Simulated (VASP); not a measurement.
# ZnO (P6_3mc) in VASP: a series of runs

Runs on ZnO. Level: PBE. Tasks: single point, molecular dynamics.

Program: VASP 6.6.1. These are calculated values, not measurements. Logs are shortened: lines on timing, memory, paths and dates and some standing lists are left out, and cuts for length are marked.

## (1) The cell of the first run

Symmetry: P6_3mc, No. 186, hexagonal system. The conventional cell has a = 3.249 Å, b = 3.249 Å, c = 5.204 Å, α = 90.00°, β = 90.00°, γ = 120.00°. Zn (site symmetry 3m) has 4 O at 1.97 to 1.99 Å within 2.6 Å. O (site symmetry 3m) has 4 Zn at 1.97 to 1.99 Å within 2.6 Å.

## (2) Single point, PBE

INCAR reads:

```
PREC     = Accurate       # precision mode
ENCUT    = 520            # plane-wave cutoff, eV
EDIFF    = 1E-6           # SCF threshold, eV
ISMEAR   = 0              # smearing method
SIGMA    = 0.1            # smearing width, eV
LREAL    = Auto         
LASPH    = True           # aspherical terms in the spheres
NELM     = 100            # most SCF steps
ALGO     = Normal         # electronic algorithm
ISIF     = 2              # what is computed and relaxed
LWAVE    = False          # write WAVECAR
LCHARG   = True           # write CHGCAR
GGA      = PE             # functional
LELF     = True           # ELF
LVHAR    = True         
NBANDS   = 86             # bands
ISYM     = 0
```

KPOINTS reads:

```
Automatic mesh
0
Gamma
  2 2 2
  0.5 0.5 0.5
```

POSCAR reads:

```
ZnO
1.0
    1.6246993619     -2.8140618419      5.2038000000
    1.6246993619     -2.8140618419     -5.2038000000
    3.2493987239      5.6281236838      0.0000000000
Zn O
8 8
Direct
    0.3333333333      0.3333333333      0.1666666667
    0.8333333333      0.8333333333      0.1666666667
    0.3333333333      0.3333333333      0.6666666667
    0.8333333333      0.8333333333      0.6666666667
    0.9166666667      0.4166666667      0.3333333333
    0.4166666667      0.9166666667      0.3333333333
    0.9166666667      0.4166666667      0.8333333333
    0.4166666667      0.9166666667      0.8333333333
    0.5243833333      0.1422833333      0.1666666667
    0.0243833333      0.6422833333      0.1666666667
    0.5243833333      0.1422833333      0.6666666667
    0.0243833333      0.6422833333      0.6666666667
    0.1077166667      0.2256166667      0.3333333333
    0.6077166667      0.7256166667      0.3333333333
    0.1077166667      0.2256166667      0.8333333333
    0.6077166667      0.7256166667      0.8333333333
```

Potentials or basis: VASP PAW PBE potentials, release 64 (Zn, O).

Launch:

```
$ cat potpaw_PBE.64/Zn/POTCAR potpaw_PBE.64/O/POTCAR > POTCAR
$ mpirun -np 1 vasp_std > vasp.out
```

OUTCAR:

```text
PREC = Accurate
   ENCUT = 520
   EDIFF = 1E-6
   ISMEAR = 0
   LREAL = Auto
   LASPH = True
   NELM = 100
   ISIF = 2
   GGA = PE
   ISYM = 0

 ion  position               nearest neighbor table
   1  0.333  0.333  0.167-  13 1.97  14 1.97  15 1.97   9 1.99
   2  0.833  0.833  0.167-  14 1.97  13 1.97  16 1.97  10 1.99
   3  0.333  0.333  0.667-  15 1.97  16 1.97  13 1.97  11 1.99
   4  0.833  0.833  0.667-  16 1.97  15 1.97  14 1.97  12 1.99
   5  0.917  0.417  0.333-  10 1.97   9 1.97  12 1.97  13 1.99
   6  0.417  0.917  0.333-   9 1.97  10 1.97  11 1.97  14 1.99
[... 8 lines left out ...]
  15  0.108  0.226  0.833-   3 1.97   4 1.97   1 1.97   7 1.99
  16  0.608  0.726  0.833-   4 1.97   3 1.97   2 1.97   8 1.99

IMPORTANT INFORMATION: All symmetrisations will be switched off!
NOSYMM: (Re-)initialisation of all symmetry stuff for point group C_1.

----------------------------------------------------------------------------------------

                                     Primitive cell

  volume of cell :     190.3344

  direct lattice vectors                    reciprocal lattice vectors
     1.624699362 -2.814061842  5.203800000     0.153874622 -0.088839554  0.096083631
     1.624699362 -2.814061842 -5.203800000     0.153874622 -0.088839554 -0.096083631
     3.249398724  5.628123684  0.000000000     0.153874622  0.088839554  0.000000000

  length of vectors
     6.134991973  6.134991973  6.498797448     0.201994876  0.201994876  0.177679109

  position of ions in fractional coordinates (direct lattice)
     0.333333333  0.333333333  0.166666667
     0.833333333  0.833333333  0.166666667
     0.333333333  0.333333333  0.666666667
     0.833333333  0.833333333  0.666666667
     0.916666667  0.416666667  0.333333333
     0.416666667  0.916666667  0.333333333
[... 8 lines left out ...]
     0.107716667  0.225616667  0.833333333
     0.607716667  0.725616667  0.833333333

  ion indices of the primitive-cell ions
   primitive index   ion index
                 1           1
                 2           2
                 3           3
                 4           4
                 5           5
                 6           6
[... 8 lines left out ...]
                15          15
                16          16

----------------------------------------------------------------------------------------

 KPOINTS: Automatic mesh

Automatic generation of k-mesh.
 Grid dimensions read from file:
 generate k-points for:    2    2    2

[... 47 lines left out ...]
   NFREE  =      0    steps in history (QN), initial steepest desc. (CG)
   ISIF   =      2    stress and relaxation
   ISYM   =      0    0-nonsym 1-usesym 2-fastsym
   POTIM  = 0.5000    time-step for ionic-motion
   TEBEG  =    0.0;   TEEND  =   0.0 temperature during run
   PSTRESS=    0.0 pullay stress
   NELECT =     144.0000    total number of electrons
   NUPDOWN=      -1.0000    fix difference up-down
   EMIN   =  10.00;   EMAX   =-10.00  energy-range for DOS
   EFERMI =   0.00;   METHOD = LEGACY
   ISMEAR =     0;   SIGMA  =   0.10  broadening in eV -4-tet -1-fermi 0-gaus
   EFERMI_NEDOS =   21; number of points for ismear=-14 and -15
   IALGO  =     38    algorithm
   IMIX   =      4    mixing-type and parameters
     AMIX     =   0.40;   BMIX     =  1.00
     AMIX_MAG =   1.60;   BMIX_MAG =  1.00
  volume/ion in A,a.u.               =      11.90        80.28
  Fermi-wavevector in a.u.,A,eV,Ry     =   1.491729  2.818959 30.276436  2.225255
  Thomas-Fermi vector in A             =   2.604347
   LORBIT       =      0    0 simple, 1 ext, 2 COOP (PROOUT), +10 PAW based schemes
   GGA     = PE    functional components
   LHFCALC =     F    Hartree Fock is set to
   AEXX    =    0.0000 exact exchange contribution
   IVDW    =     0    specifies the selected vdW correction
   LEPSILON=     F    determine dielectric tensor
   LRPA    =     F    only Hartree local field effects (RPA)
 non-spin polarized calculation
 Gauss-broadening in eV      SIGMA  =   0.10
  energy-cutoff  :      520.00
  volume of cell :      190.33
 maximum number of plane-waves:      5142
 NGX is ok and might be reduce to    48
   NGX = 23   NGY = 23   NGZ = 25

 number of electron     144.0000062 magnetization

 Free energy of the ion-electron system (eV)
  ---------------------------------------------------
  ext. energy  EPLUGINS =         0.00000000
  ---------------------------------------------------
  free energy    TOTEN  =       -71.34252449 eV

  energy without entropy =      -71.34252449  energy(sigma->0) =      -71.34252449

 E-fermi :   1.4326     XC(G=0): -10.9143

 val. band max:        0.9650215298   @ k =  -0.2500   0.2500  -0.2500
 cond. band min:       3.7131197465   @ k =  -0.2500   0.2500   0.2500
 fundamental gap:      2.7480982167
 Fermi energy:         1.4326012531

 k-point     1 :       0.2500    0.2500    0.2500
  band No.  band energies     occupation
      1     -16.4187      2.00000
      2     -16.4187      2.00000
      3     -16.3639      2.00000
      4     -16.3639      2.00000
      5     -16.0417      2.00000
      6     -16.0417      2.00000
[... 337 lines left out ...]
     83       9.5816      0.00000
     84      10.2706      0.00000
 [bands above 84 left out]

------------------------ aborting loop because EDIFF is reached ----------------------------------------

  FORCE on cell =-STRESS in cart. coord.  units (eV):
  Direction    XX          YY          ZZ          XY          YZ          ZX
  --------------------------------------------------------------------------------------
  -------------------------------------------------------------------------------------
  Total        6.8348001      7.0522211      7.3328122     -0.1877029      0.0000580      0.0000064
  in kB       57.5332842     59.3634689     61.7253999     -1.5800266      0.0004886      0.0000537
  external PRESSURE =      59.5407177 kB  Pullay stress =       0.0000000 kB

 VOLUME and BASIS-vectors are now :
 -----------------------------------------------------------------------------
  energy-cutoff  :      520.00
  volume of cell :      190.33
      direct lattice vectors                 reciprocal lattice vectors
     1.624699362 -2.814061842  5.203800000     0.153874622 -0.088839554  0.096083631
     1.624699362 -2.814061842 -5.203800000     0.153874622 -0.088839554 -0.096083631
     3.249398724  5.628123684  0.000000000     0.153874622  0.088839554  0.000000000

 POSITION                                       TOTAL-FORCE (eV/Angst)
 -----------------------------------------------------------------------------------
      1.62470     -0.93802      0.00000        -0.003979     -0.002275      0.033188
      3.24940     -3.75208      0.00000        -0.003980     -0.002298      0.033176
      3.24940      1.87604      0.00000        -0.003988     -0.002302      0.033178
      4.87410     -0.93802      0.00000        -0.003984     -0.002278      0.033182
      3.24940     -1.87604      2.60190         0.003980      0.002283      0.033190
      3.24940     -1.87604     -2.60190         0.003978      0.002288      0.033171
[... 8 lines left out ...]
      3.24940      3.75208     -0.61353        -0.005934     -0.003441     -0.033206
      4.87410      0.93802     -0.61353        -0.005937     -0.003415     -0.033243
 -----------------------------------------------------------------------------------
    total drift:                               -0.000005     -0.000012      0.012008

  FREE ENERGIE OF THE ION-ELECTRON SYSTEM (eV)
  ---------------------------------------------------
  free  energy   TOTEN  =       -71.3425244901 eV

  energy  without entropy=      -71.3425244901  energy(sigma->0) =      -71.34252449
```

Run time: 82 s. Hardware: 1 thread of AMD EPYC 9R45 (Zen 5), shared host; peak memory 0.3 GiB.

What came out:

```
Free energy            : -71.3425 eV
Pressure               : 6.0 GPa
Largest force          : 0.034 eV/Å
Band gap on the k mesh : 2.75 eV
```

Forces on the atoms (eV/Å):
```
Zn  -0.004 -0.002  0.033
Zn  -0.004 -0.002  0.033
Zn  -0.004 -0.002  0.033
Zn  -0.004 -0.002  0.033
Zn   0.004  0.002  0.033
Zn   0.004  0.002  0.033
Zn   0.004  0.002  0.033
Zn   0.004  0.002  0.033
O    0.006  0.003 -0.033
O    0.006  0.003 -0.033
O    0.006  0.003 -0.033
O    0.006  0.003 -0.033
O   -0.006 -0.003 -0.033
O   -0.006 -0.003 -0.033
O   -0.006 -0.003 -0.033
O   -0.006 -0.003 -0.033
```

Stress tensor (GPa, compression positive):
```
 5.75 -0.16  0.00
-0.16  5.94  0.00
 0.00  0.00  6.17
```

Caveat: the k points lie up to 0.63 Å⁻¹ apart. PBE gaps usually lie below the measured ones, often by a third to a half.

(Part 1 of 2 ends here.)
